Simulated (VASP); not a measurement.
# In (Fd-3m) in VASP: further runs, part 3 of 3

VASP 6.6.1.

### Step 6. Electric field gradients, PBE (volume scaled by 1.06)

INCAR reads:

```
SYSTEM = In
ALGO = Normal ; EDIFF = 1E-8
ENCUT = 520 ; GGA = PE
ISIF = 2 ; ISMEAR = -1
LASPH = .True. ; LCHARG = .False.
LEFG = .True. ; LREAL = .False.
LWAVE = .False. ; NBANDS = 20
NELM = 100 ; PREC = Accurate
SIGMA = 0.05
```

KPOINTS reads:

```
k-points
0
Gamma
  9 9 9
  0 0 0
```

POSCAR reads:

```
In
1.0
    0.0000000000      3.4307661018      3.4307661018
    3.4307661018      0.0000000000      3.4307661018
    3.4307661018      3.4307661018      0.0000000000
In
2
Direct
    0.0000000000      0.0000000000      0.0000000000
    0.2500000000      0.2500000000      0.2500000000
```

Potentials or basis: VASP PAW PBE potentials, release 64 (In_d).

Launch:

```bash
cat potpaw_PBE.64/In_d/POTCAR > POTCAR
mpirun -np 1 vasp_std > vasp.out
```

OUTCAR:

```text
SYSTEM = In
   EDIFF = 1E-8
   ENCUT = 520
   GGA = PE
   ISIF = 2
   ISMEAR = -1
   LASPH = .True.
   LREAL = .False.
   NELM = 100
   PREC = Accurate

 ion  position               nearest neighbor table
   1  0.000  0.000  0.000-   2 2.97   2 2.97   2 2.97   2 2.97
   2  0.250  0.250  0.250-   1 2.97   1 2.97   1 2.97   1 2.97

  LATTYP: Found a face centered cubic cell.
 ALAT       =     6.8615322036

  Lattice vectors:

 A1 = (   0.0000000000,   3.4307661018,   3.4307661018)
 A2 = (   3.4307661018,   0.0000000000,   3.4307661018)
 A3 = (   3.4307661018,   3.4307661018,   0.0000000000)

Analysis of symmetry for initial positions (statically):
=====================================================================
 Subroutine PRICEL returns:
 Original cell was already a primitive cell.

 Routine SETGRP: Setting up the symmetry group for a
 face centered cubic supercell.

 Subroutine GETGRP returns: Found 48 space group operations
 (whereof 24 operations were pure point group operations)
 out of a pool of 48 trial point group operations.

The static configuration has the point symmetry T_d .
 The point group associated with its full space group is O_h .

Analysis of symmetry for dynamics (positions and initial velocities):
=====================================================================
 Subroutine PRICEL returns:
 Original cell was already a primitive cell.

 Routine SETGRP: Setting up the symmetry group for a
 face centered cubic supercell.

 Subroutine GETGRP returns: Found 48 space group operations
 (whereof 24 operations were pure point group operations)
 out of a pool of 48 trial point group operations.

The dynamic configuration has the point symmetry T_d .
 The point group associated with its full space group is O_h .

 Subroutine INISYM returns: Found 48 space group operations
 (whereof 24 operations are pure point group operations),
 and found     1 'primitive' translations

----------------------------------------------------------------------------------------

                                     Primitive cell

  volume of cell :      80.7613

  direct lattice vectors                    reciprocal lattice vectors
     0.000000000  3.430766102  3.430766102    -0.145740043  0.145740043  0.145740043
     3.430766102  0.000000000  3.430766102     0.145740043 -0.145740043  0.145740043
     3.430766102  3.430766102  0.000000000     0.145740043  0.145740043 -0.145740043

  length of vectors
     4.851835950  4.851835950  4.851835950     0.252429160  0.252429160  0.252429160

  position of ions in fractional coordinates (direct lattice)
     0.000000000  0.000000000  0.000000000
     0.250000000  0.250000000  0.250000000

  ion indices of the primitive-cell ions
   primitive index   ion index
                 1           1
                 2           2

----------------------------------------------------------------------------------------

[... 68 lines left out ...]
   NELM   =    100;   NELMIN=  2; NELMDL= -5     # of ELM steps
   EDIFF  = 0.1E-07   stopping-criterion for ELM
   LREAL  =      F    real-space projection
   EDIFFG = 0.1E-06   stopping-criterion for IOM
   NSW    =      0    number of steps for IOM
   IBRION =     -1    ionic relax: 0-MD 1-quasi-New 2-CG
   NFREE  =      0    steps in history (QN), initial steepest desc. (CG)
   ISIF   =      2    stress and relaxation
   ISYM   =      2    0-nonsym 1-usesym 2-fastsym
   POTIM  = 0.5000    time-step for ionic-motion
   TEBEG  =    0.0;   TEEND  =   0.0 temperature during run
   PSTRESS=    0.0 pullay stress
   NELECT =      26.0000    total number of electrons
   NUPDOWN=      -1.0000    fix difference up-down
   EMIN   =  10.00;   EMAX   =-10.00  energy-range for DOS
   EFERMI =   0.00;   METHOD = LEGACY
   ISMEAR =    -1;   SIGMA  =   0.05  broadening in eV -4-tet -1-fermi 0-gaus
   EFERMI_NEDOS =   21; number of points for ismear=-14 and -15
   IALGO  =     38    algorithm
   IMIX   =      4    mixing-type and parameters
     AMIX     =   0.40;   BMIX     =  1.00
     AMIX_MAG =   1.60;   BMIX_MAG =  1.00
  volume/ion in A,a.u.               =      40.38       272.50
  Fermi-wavevector in a.u.,A,eV,Ry     =   1.122014  2.120299 17.128576  1.258915
  Thomas-Fermi vector in A             =   2.258671
   LORBIT       =      0    0 simple, 1 ext, 2 COOP (PROOUT), +10 PAW based schemes
   GGA     = PE    functional components
   LHFCALC =     F    Hartree Fock is set to
   AEXX    =    0.0000 exact exchange contribution
   IVDW    =     0    specifies the selected vdW correction
   LEPSILON=     F    determine dielectric tensor
   LRPA    =     F    only Hartree local field effects (RPA)
 non-spin polarized calculation
  energy-cutoff  :      520.00
  volume of cell :       80.76
 maximum number of plane-waves:      2188
   NGX = 17   NGY = 17   NGZ = 17

 number of electron      25.9999990 magnetization

 Free energy of the ion-electron system (eV)
  ---------------------------------------------------
  ext. energy  EPLUGINS =         0.00000000
  ---------------------------------------------------
  free energy    TOTEN  =        -4.43148583 eV

  energy without entropy =       -4.41343195  energy(sigma->0) =       -4.42245889

 E-fermi :   3.2199     XC(G=0):  -8.0493

 val. band max:        3.2144536005   @ k =   0.3333   0.3333   0.0000
 cond. band min:       3.2244976567   @ k =  -0.3333   0.1111   0.0000
 fundamental gap:      0.0100440562
 Fermi energy:         3.2198703395

 k-point     1 :       0.0000    0.0000    0.0000
  band No.  band energies     occupation
      1     -11.3714      2.00000
      2     -11.3714      2.00000
      3     -11.3714      2.00000
      4     -11.3163      2.00000
      5     -11.3163      2.00000
      6     -10.9812      2.00000
[... 541 lines left out ...]
     19      12.5894      0.00000
     20      13.7869      0.00000

 [... further k-points ...]
[... 5 lines left out ...]
  --------------------------------------------------------------------------------------
  -------------------------------------------------------------------------------------
  Total       -0.5885319     -0.5885319     -0.5885319      0.0000000      0.0000000     -0.0000000
  in kB      -11.6755468    -11.6755468    -11.6755468      0.0000000      0.0000000     -0.0000000
  external PRESSURE =     -11.6755468 kB  Pullay stress =       0.0000000 kB

 VOLUME and BASIS-vectors are now :
 -----------------------------------------------------------------------------
  energy-cutoff  :      520.00
  volume of cell :       80.76
      direct lattice vectors                 reciprocal lattice vectors
     0.000000000  3.430766102  3.430766102    -0.145740043  0.145740043  0.145740043
     3.430766102  0.000000000  3.430766102     0.145740043 -0.145740043  0.145740043
     3.430766102  3.430766102  0.000000000     0.145740043  0.145740043 -0.145740043

 POSITION                                       TOTAL-FORCE (eV/Angst)
 -----------------------------------------------------------------------------------
      0.00000      0.00000      0.00000         0.000000      0.000000      0.000000
      1.71538      1.71538      1.71538        -0.000000     -0.000000     -0.000000
 -----------------------------------------------------------------------------------
    total drift:                                0.000000      0.000000      0.000000

  FREE ENERGIE OF THE ION-ELECTRON SYSTEM (eV)
  ---------------------------------------------------
  free  energy   TOTEN  =        -4.4314858258 eV

  energy  without entropy=       -4.4134319456  energy(sigma->0) =       -4.42245889

 Electric field gradients (V/A^2)
---------------------------------------------------------------------
 ion       V_xx      V_yy      V_zz      V_xy      V_xz      V_yz
---------------------------------------------------------------------
   1       0.000    -0.000    -0.000    -0.001    -0.001    -0.001
   2       0.000    -0.000    -0.000    -0.001    -0.001    -0.001
---------------------------------------------------------------------

 Electric field gradients after diagonalization (V/A^2)
 (convention: |V_zz| > |V_xx| > |V_yy|)
----------------------------------------------------------------------
 ion       V_xx      V_yy      V_zz     asymmetry (V_yy - V_xx)/ V_zz
----------------------------------------------------------------------
   1       0.001     0.001    -0.002       0.000
   2       0.001     0.001    -0.002       0.000
----------------------------------------------------------------------

           NMR quadrupolar parameters

 Cq : quadrupolar parameter    Cq=e*Q*V_zz/h
 eta: asymmetry parameters     (V_yy - V_xx)/ V_zz
 Q  : nuclear electric quadrupole moment in mb (millibarn)
----------------------------------------------------------------------
 ion       Cq(MHz)       eta       Q (mb)
----------------------------------------------------------------------
   1      -0.000       0.000       1.000
   2      -0.000       0.000       1.000
----------------------------------------------------------------------
```

OSZICAR:

```text
N       E                     dE             d eps       ncg     rms          rms(c)
DAV:   1     0.211496856255E+03    0.21150E+03   -0.12559E+04  1400   0.153E+03
DAV:   2     0.122886245397E+02   -0.19921E+03   -0.19600E+03  1404   0.359E+02
DAV:   3    -0.384138381422E+01   -0.16130E+02   -0.16032E+02  1628   0.120E+02
DAV:   4    -0.440616727582E+01   -0.56478E+00   -0.56456E+00  1656   0.259E+01
DAV:   5    -0.444589936164E+01   -0.39732E-01   -0.39730E-01  2140   0.548E+00    0.285E+00
DAV:   6    -0.442945752330E+01    0.16442E-01   -0.62348E-02  1900   0.371E+00    0.137E+00
DAV:   7    -0.443054393826E+01   -0.10864E-02   -0.19088E-02  1892   0.195E+00    0.323E-01
DAV:   8    -0.443142476023E+01   -0.88082E-03   -0.22228E-03  1852   0.466E-01    0.497E-02
DAV:   9    -0.443146729564E+01   -0.42535E-04   -0.57102E-05  1864   0.541E-02    0.152E-02
DAV:  10    -0.443148355085E+01   -0.16255E-04   -0.27725E-05  1544   0.471E-02    0.101E-02
DAV:  11    -0.443148547316E+01   -0.19223E-05   -0.14800E-06  1952   0.896E-03    0.449E-03
DAV:  12    -0.443148572496E+01   -0.25180E-06   -0.58353E-07  1512   0.355E-03    0.331E-04
DAV:  13    -0.443148576426E+01   -0.39299E-07   -0.25771E-08  1468   0.783E-04    0.572E-04
DAV:  14    -0.443148583396E+01   -0.69705E-07   -0.26993E-09  1016   0.403E-04    0.209E-04
DAV:  15    -0.443148582581E+01    0.81495E-08   -0.39021E-10   876   0.271E-04
   1 F= -.44314858E+01 E0= -.44224589E+01  d E =-.180539E-01
```

stdout:

```text
POSCAR found type information on POSCAR In
 POSCAR found :  1 types and       2 ions
 scaLAPACK will be used
 LDA part: xc-table for (Slater+PW92), standard interpolation
 POSCAR, INCAR and KPOINTS ok, starting setup
 FFT: planning ... GRIDC
 FFT: planning ... GRID_SOFT
 FFT: planning ... GRID
 WAVECAR not read
 entering main loop
ion   1

ion   2
```

Wall time 29 s (1 thread of Intel Xeon Platinum 8559C (Emerald Rapids), shared host); peak memory 0.22 GiB.

What came out:

```
Free energy            : -4.4315 eV
Pressure               : -1.2 GPa
Band gap on the k mesh : zero (band 13 reaches 5.31 eV, above the bottom of band 14 at 2.55 eV)
```

Caveat: without QUAD_EFG the Cq values of the log hold for a quadrupole moment of 1 mb, not for the nuclei; spin-orbit coupling is left out, which moves the levels of the heavy elements.

### Step 7. Summary

```csv
cell,gap on the mesh (eV),pressure (GPa)
"a = 4.710 Å, angles 60.0°, 2 atoms",none,0.7
"a = 4.759 Å, angles 60.0°, 2 atoms",none,0.0
"a = 4.806 Å, angles 60.0°, 2 atoms",none,-0.7
"a = 4.852 Å, angles 60.0°, 2 atoms",none,-1.2
```

Alike in all rows: task electric field gradients; level PBE; potentials or basis VASP PAW PBE potentials, release 64 (In_d); no spin polarisation; k mesh 9 × 9 × 9; cutoff (eV) 520; smearing fermi-dirac 0.05 eV.

Caveats: spin-orbit coupling is left out, which moves the levels of the heavy elements.

Total energies depend on the potentials used, so only differences within one code and one set of settings carry meaning.
